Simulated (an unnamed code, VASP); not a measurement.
**NaH: VASP beside the unnamed code**

POSCAR

```
NaH
1.0
    0.0206146143      2.3941517743      2.3941517743
    2.3941517743      0.0206146143      2.3941517743
    2.3941517743      2.3941517743      0.0206146143
Na H
1 1
Direct
    0.0000000000      0.0000000000      0.0000000000
    0.5000000000      0.5000000000      0.5000000000
```

Contents of INCAR.step1:

```
PREC = Accurate ; ENCUT = 520
EDIFF = 1E-5 ; ISMEAR = 0
SIGMA = 0.01 ; LREAL = False
LASPH = True ; NELM = 100
ALGO = Normal ; ISIF = 2
LWAVE = True ; LCHARG = False
GGA = PE ; NBANDS = 11
```

INCAR.step2

```
PREC = Accurate ; ENCUT = 520
EDIFF = 1E-7 ; ISMEAR = 0
SIGMA = 0.01 ; LREAL = False
LASPH = True ; NELM = 100
ALGO = Normal ; ISIF = 2
LWAVE = False ; LCHARG = False
GGA = PE ; LHFCALC = True
HFSCREEN = 0.2079 ; PRECFOCK = Normal
ISTART = 1 ; NBANDS = 11
```

KPOINTS

```
Automatic mesh
0
Gamma
  6 6 6
```

Input for the unnamed code:

```yaml
crystal:
  lattice:
    - [0.0206146143, 2.3941517743, 2.3941517743]
    - [2.3941517743, 0.0206146143, 2.3941517743]
    - [2.3941517743, 2.3941517743, 0.0206146143]
  atoms:
    - { symbol: Na, position: [0.0, 0.0, 0.0] }
    - { symbol: H, position: [0.5, 0.5, 0.5] }
kpoints:
  mp_grid: { grid: [6, 6, 6] }
  band_path:
    path:
      - [0.0, 0.0, 0.0]
      - [0.5, 0.0, 0.5]
      - [0.625, 0.25, 0.625]
      - [0.375, 0.375, 0.75]
      - [0.5, 0.5, 0.5]
      - [0.5, 0.25, 0.75]
    npoints: 1
hamiltonian:
  xc: hse06
scf:
  occupations: { method: fixed }
  n_extra_bands: 4
output:
  forces: true
  stress: true
  eigenvalues: true
```

Change from the starting cell: epitaxial_111 strain -1.0%.

Alike in both runs: task single point; functional HSE06; k mesh 6 × 6 × 6; no spin polarisation.

|  | VASP | unnamed code |
| --- | --- | --- |
| version | VASP 6.6.1 | unnamed code |
| potentials or method | VASP PAW PBE potentials, release 64 (Na_pv, H) | plane waves, PAW |
| plane-wave cutoff (eV) | 520 | 420 |
| occupations | gaussian, width 0.01 eV | fixed |
| valence electrons in the cell | 8 | 10 |

```csv
,VASP,unnamed code,unnamed code less VASP
gap on the k mesh at the Fermi level (eV),4.85,4.85,+0.005
pressure (GPa),0.6,0.6,-0.02
"traceless stress, the component that is largest in VASP (GPa)",-0.21,-0.21,0.000
```

VASP's potentials hold 8 valence electrons a cell and the unnamed code's 10, so a difference there can come from the potentials and not from the codes. The unnamed code's warnings: stress exchange threshold loose, stress scf threshold loose.
